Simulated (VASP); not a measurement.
A run of VASP 6.6.1 is set up as follows.

The input INCAR:

```
SYSTEM = Sb
PREC = Accurate
ENCUT = 400
EDIFF = 1E-6
ISMEAR = 0
SIGMA = 0.03
LREAL = .FALSE.
LASPH = .TRUE.
NELM = 120
ALGO = Normal
ISIF = 2
LWAVE = .FALSE.
LCHARG = .FALSE.
LDIPOL = .TRUE.
IDIPOL = 3
DIPOL = 0.5 0.5 0.289
GGA = RE
IVDW = 12
NBANDS = 22
GGA_COMPAT = .FALSE.
NELMDL = -8
```

KPOINTS

```
regular mesh
0
G
  12 12 1
  0 0 0
```

POSCAR

```
Sb
1.0
    4.0587738351      0.0000000000      0.0000000000
   -2.0293869175      3.5150012494      0.0000000000
    0.0000000000      0.0000000000     27.1000000030
Sb
2
Direct
    0.3333333333      0.6666666667      0.2580857549
    0.6666666667      0.3333333333      0.3194050200
```

Potentials or basis: VASP PAW PBE potentials, release 64 (Sb_d_GW).

Command:

```bash
$ cat potpaw_PBE.64/Sb_d_GW/POTCAR > POTCAR
$ mpirun -np 1 vasp_std > vasp.out
```

Problem. Predict the dispersion energy per atom.

Solution. -0.461 eV.

Problem. Estimate the band gap on the k mesh.

Solution. 1.17 eV (least direct gap 1.72 eV).

Caveat: spin-orbit coupling is left out, which moves the levels of the heavy elements.

Run time: the revPBE+D3(BJ) single point behind this (2 atoms in its input) took 4.6 min (wall time) on one MPI rank of Intel Xeon Platinum 8375C (Ice Lake). The host was shared, so the time is rough.
